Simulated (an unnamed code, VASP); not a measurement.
One calculation of K2PtO2, two programs

```
K Pt O
1.0
     4.46914    0.00000    0.00000
    -2.23457    3.87039    0.00000
     0.00000    0.00000    6.11533
K Pt O
2 1 2
Direct
  0.33333 0.66667 0.76630
  0.66667 0.33333 0.23370
  0.00000 0.00000 0.00000
  0.33333 0.66667 0.57440
  0.66667 0.33333 0.42560
```

Alike in both runs: task relaxation of cell and atoms; functional PBE; k mesh 6 × 6 × 4; occupations gaussian, width 0.1 eV; no spin polarisation.

```csv
,VASP,unnamed code
version,VASP 6.6.1,unnamed code
potentials or method,"VASP PAW PBE potentials, release 64 (K_sv, Pt, O)","scalar-relativistic, plane waves, PAW"
plane-wave cutoff (eV),600,420
valence electrons in the cell,40,48
```

VASP gave:

```
gap on the k mesh at the Fermi level, each at its own relaxed structure (eV)  : none
relaxed volume (Å³/atom)                                                      : 19.53
relaxed length of the cell vector where the two differ most in proportion (Å) : 8.406
```

Question: Estimate the unnamed code's values.

Answer: gap on the k mesh at the Fermi level, each at its own relaxed structure (eV): none; relaxed volume (Å³/atom): 21.22; relaxed length of the cell vector where the two differ most in proportion (Å): 9.360.

A gap of «none» marks a metal or a gap that the smearing closes. One of these differences is far larger than is usual between the two programs; its cause wasn't traced. VASP's potentials hold 40 valence electrons a cell and the unnamed code's 48, so a difference there can come from the potentials and not from the codes.

Neither program's run includes spin-orbit coupling.

How long it took:

|  | VASP | unnamed code |
| --- | --- | --- |
| wall time | not given | 210 s |
| run on | 1 core | 1 thread |
| processor | Intel Xeon Platinum 8259CL (Skylake/Cascade Lake) | Arm Neoverse V1 |
| launch command | `mpirun -np 1 vasp_std > vasp.out` | `dft run input.yaml --threads 1 --pin off --max-ram 2560MiB --backend cpu --events-out ev --progress --plain --runs-dir out` |

Each time is that of a single run on a host shared with other jobs, which can slow it. The unnamed code's time covers its whole relaxation, of 37 steps. The unnamed code was a development build.
